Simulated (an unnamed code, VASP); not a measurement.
WS2: VASP beside the unnamed code

```
W S
1.0
     3.18778    0.00000    0.00000
    -1.59389    2.76069    0.00000
     0.00000    0.00000   14.87128
W S
2 4
Direct
  0.33333 0.66667 0.25000
  0.66667 0.33333 0.75000
  0.33333 0.66667 0.64435
  0.66667 0.33333 0.14435
  0.33333 0.66667 0.85565
  0.66667 0.33333 0.35565
```

Alike in both runs: functional PBE; k mesh 12 × 12 × 2; occupations gaussian, width 0.02 eV; no spin polarisation.

The unnamed code relaxed the structure, and its values are those at the end. VASP's run is a single point on that final structure, the one shown.

|  | VASP | unnamed code |
| --- | --- | --- |
| version | VASP 6.6.1 | unnamed code |
| potentials or method | VASP PAW PBE potentials, release 64 (W_sv, S) | scalar-relativistic, plane waves, PAW |
| plane-wave cutoff (eV) | 520 | 420 |
| valence electrons in the cell | 52 | 52 |

|  | VASP | unnamed code | unnamed code less VASP |
| --- | --- | --- | --- |
| gap on the k mesh at the Fermi level (eV) | 1.64 | 1.63 | -0.014 |
| least direct gap on the mesh (eV) | 1.80 | 1.80 | -0.003 |
| pressure (GPa) | 0.0 | 0.0 | +0.04 |

Neither program's run includes spin-orbit coupling.

How long it took:

|  | VASP | unnamed code |
| --- | --- | --- |
| wall time | not given | 12 s |
| run on | 1 core | 4 threads |
| processor | Intel Xeon Platinum 8488C (Sapphire Rapids) | AMD EPYC (Zen 3) |
| launch command | `mpirun -np 1 vasp_std > vasp.out` | `dft run input.yaml --threads 4 --pin off --max-ram 8192MiB --backend cpu --events-out ev --progress --plain --runs-dir out` |

Each run was timed once on a shared host, so it is rough. The unnamed code's time covers its whole relaxation, of 2 steps. The unnamed code was a development build. These times show the scale of the cost.
